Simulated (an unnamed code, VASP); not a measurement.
# MgO in VASP and in the unnamed code

```
CELL_PARAMETERS angstrom
2.94202 0.00000 0.00000
0.00000 2.94202 0.00000
0.00000 0.00000 28.48194
ATOMIC_POSITIONS crystal
Mg 0.50000 0.50000 0.28154
Mg 0.00000 0.00000 0.35379
Mg 0.50000 0.50000 0.42698
Mg 0.00000 0.00000 0.50000
Mg 0.50000 0.50000 0.57302
Mg 0.00000 0.00000 0.64621
Mg 0.50000 0.50000 0.71846
O 0.00000 0.00000 0.28011
O 0.50000 0.50000 0.35403
O 0.00000 0.00000 0.42694
O 0.50000 0.50000 0.50000
O 0.00000 0.00000 0.57306
O 0.50000 0.50000 0.64597
O 0.00000 0.00000 0.71989
```

Alike in both runs: functional LDA; k mesh 8 × 8 × 1; occupations gaussian, width 0.05 eV; no spin polarisation.

The unnamed code relaxed the structure, and its values are those at the end. VASP's run is a single point on that final structure, the one shown.

```csv
,VASP,unnamed code
version,VASP 6.6.1,unnamed code
potentials or method,"VASP PAW LDA potentials, release 64 (Mg, O)","plane-wave PAW, scalar-relativistic"
plane-wave cutoff (eV),520,420
valence electrons in the cell,56,112
```

The unnamed code gave:

```
gap on the k mesh at the Fermi level (eV) : 3.83
rms of the force components (eV/Å)        : 0.000
```

Q: What did VASP give for the same quantities?

A: gap on the k mesh at the Fermi level (eV): 3.82; rms of the force components (eV/Å): 0.012.

The unnamed code warns that its potentials were made for another functional, while VASP's fit it. LDA's correlation is that of Perdew and Zunger in VASP and of Perdew and Wang (1992) in the unnamed code. VASP's potentials hold 56 valence electrons a cell and the unnamed code's 112, so a difference there can come from the potentials and not from the codes.

Time and hardware:

- unnamed code: 13 s of wall time on 8 threads of an Arm Neoverse V1, started by `dft run input.yaml --threads 8 --pin off --max-ram 18432MiB --backend cpu --events-out ev --progress --plain --runs-dir out`.

Each time is that of a single run on a host shared with other jobs, which can slow it. The unnamed code's time covers its whole relaxation, of 4 steps. The unnamed code was a development build. These times show the scale of the cost.
